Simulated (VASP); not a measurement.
Here is a VASP 6.6.1 calculation.

Contents of INCAR:

```
PREC     = Accurate       # precision mode
ENCUT    = 520            # plane-wave cutoff, eV
EDIFF    = 1E-7           # SCF threshold, eV
ISMEAR   = 0              # smearing method
SIGMA    = 0.1            # smearing width, eV
LREAL    = Auto         
LASPH    = True           # aspherical terms in the spheres
NELM     = 60             # most SCF steps
ALGO     = Normal         # electronic algorithm
ISIF     = 2              # what is computed and relaxed
LWAVE    = False          # write WAVECAR
LCHARG   = True           # write CHGCAR
LDIPOL   = True         
IDIPOL   = 3            
DIPOL    = 0.5 0.5 0.492
GGA      = PE             # functional
LELF     = True           # ELF
LVHAR    = True         
LVACPOTAV= True         
NBANDS   = 80             # bands
```

Contents of KPOINTS:

```
regular mesh
0
Gamma
  9 9 1
```

Contents of POSCAR:

```
Ir
1.0
    5.4297315600      0.0000000000      0.0000000000
    0.0000000000      5.4297315600      0.0000000000
    0.0000000000      0.0000000000     25.7590998744
Ir
15
Direct
    0.2500000000      0.2500000000      0.3882123230
    0.2500000000      0.7500000000      0.3882123230
    0.7500000000      0.2500000000      0.3882123230
    0.7500000000      0.7500000000      0.3882123230
    0.0000000000      0.0000000000      0.4627374379
    0.0000000000      0.5000000000      0.4627374379
    0.5000000000      0.0000000000      0.4627374379
    0.5000000000      0.5000000000      0.4627374379
    0.2461019664      0.2461019664      0.5387919004
    0.2461019664      0.7538980336      0.5387919004
    0.7538980336      0.2461019664      0.5387919004
    0.7538980336      0.7538980336      0.5387919004
    0.0000000000      0.5000000000      0.6073373809
    0.5000000000      0.0000000000      0.6073373809
    0.5000000000      0.5000000000      0.6085816126
```

Potentials or basis: VASP PAW PBE potentials, release 64 (Ir).

Command:

```bash
$ cat potpaw_PBE.64/Ir/POTCAR > POTCAR
$ mpirun -np 1 vasp_std > vasp.out
```

**Question.** What does it give for the band gap on the k mesh?

**Answer.** Zero (an odd number of electrons rules out a gap without spin polarisation).

**Question.** What does it give for the largest force?

**Answer.** 1.074 eV/Å.

Forces in eV/Å, atoms in the order of the input:
```
Ir  -0.044 -0.044  0.656
Ir  -0.044  0.044  0.656
Ir   0.044 -0.044  0.656
Ir   0.044  0.044  0.656
Ir   0.000  0.000 -0.397
Ir   0.000  0.000 -0.586
Ir   0.000  0.000 -0.586
Ir   0.000  0.000 -1.074
Ir   0.018  0.018 -0.014
Ir   0.018 -0.018 -0.014
Ir  -0.018  0.018 -0.014
Ir  -0.018 -0.018 -0.014
Ir   0.000  0.000  0.052
Ir   0.000  0.000  0.052
Ir   0.000  0.000 -0.029
```

Caveat: the cell differs from its parent crystal (atoms taken out); spin-orbit coupling is left out, which moves the levels of the heavy elements.

Cost: the PBE single point behind this (15 atoms in its input) needed 32 min of wall time on one MPI rank of AMD EPYC 9R45 (Zen 5). The host was shared, so the time is rough.
